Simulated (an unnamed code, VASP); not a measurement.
Sc2Al: VASP beside the unnamed code

The input INCAR:

```
  ALGO = Normal
  EDIFF = 1E-6
  ENCUT = 520
  GGA = PS
  ISIF = 2
  ISMEAR = 0
  LASPH = True
  LCHARG = False
  LREAL = False
  LWAVE = False
  NBANDS = 34
  NELM = 80
  PREC = Accurate
  SIGMA = 0.1
```

File KPOINTS:

```
k-points
0
Gamma
  4 4 2
```

Contents of POSCAR:

```
Sc2Al
1.0
    4.8975982271     -0.0366055545     -0.0507007564
   -2.4805004536      4.2613745402      0.0154381728
   -0.0638490692     -0.0144138432      6.1747536439
Sc Al
4 2
Direct
    0.0011442837     -0.0220988435     -0.0005929822
    0.0200119774      0.0055233594      0.4920684052
    0.3284685611      0.6788900254      0.7567703594
    0.6601932642      0.3298386481      0.2615353841
    0.3262094397      0.6574383080      0.2443870971
    0.6627271114      0.3065041705      0.7347099420
```

Input for the unnamed code:

```yaml
crystal:
  lattice:
    - [4.8975982271, -0.0366055545, -0.0507007564]
    - [-2.4805004536, 4.2613745402, 0.0154381728]
    - [-0.0638490692, -0.0144138432, 6.1747536439]
  atoms:
    - { symbol: Sc, position: [0.0011442837, -0.0220988435, -0.0005929822] }
    - { symbol: Sc, position: [0.0200119774, 0.0055233594, 0.4920684052] }
    - { symbol: Sc, position: [0.3284685611, 0.6788900254, 0.7567703594] }
    - { symbol: Sc, position: [0.6601932642, 0.3298386481, 0.2615353841] }
    - { symbol: Al, position: [0.3262094397, 0.657438308, 0.2443870971] }
    - { symbol: Al, position: [0.6627271114, 0.3065041705, 0.734709942] }
basis:
  ecutwfc: 420
kpoints:
  mp_grid: { grid: [4, 4, 2] }
hamiltonian:
  xc: pbesol
scf:
  occupations: { method: gaussian, width: 0.1 }
output:
  forces: true
  stress: true
  eigenvalues: true
```

Change from the starting cell: kmesh displaced: [4, 4, 2] Gamma-centred.

Alike in both runs: task single point; functional PBEsol; k mesh 4 × 4 × 2; occupations gaussian, width 0.1 eV; no spin polarisation.

|  | VASP | unnamed code |
| --- | --- | --- |
| version | VASP 6.6.1 | unnamed code |
| potentials or method | VASP PAW PBE potentials, release 64 (Sc_sv, Al), cutoff 520 eV | scalar-relativistic, plane waves, PAW |
| valence electrons in the cell | 50 | 50 |

```tsv
	VASP	unnamed code	unnamed code less VASP
gap on the k mesh at the Fermi level (eV)	none	none	-
pressure (GPa)	-1.6	-1.7	-0.09
traceless stress, the component that is largest in VASP (GPa)	1.16	1.16	-0.001
rms of the force components (eV/Å)	0.469	0.468	-0.0015
```

VASP's potentials were made for PBE, not for PBEsol. Atom by atom the forces differ by 0.002 eV/Å (rms over components). A gap of «none» marks a metal or a gap that the smearing closes.

The k mesh is coarse, so the values compare programs but aren't converged.

Time and hardware:

- unnamed code: 6 s of wall time on 1 thread of an Intel Xeon Platinum 8259CL (Skylake/Cascade Lake), started by `dft run input.yaml --threads 1 --pin off --max-ram 2560MiB --backend cpu --events-out ev --progress --plain --runs-dir out`.

Each run was timed once on a shared host, so it is rough. A run may also have computed things that aren't shown. The unnamed code was a development build.
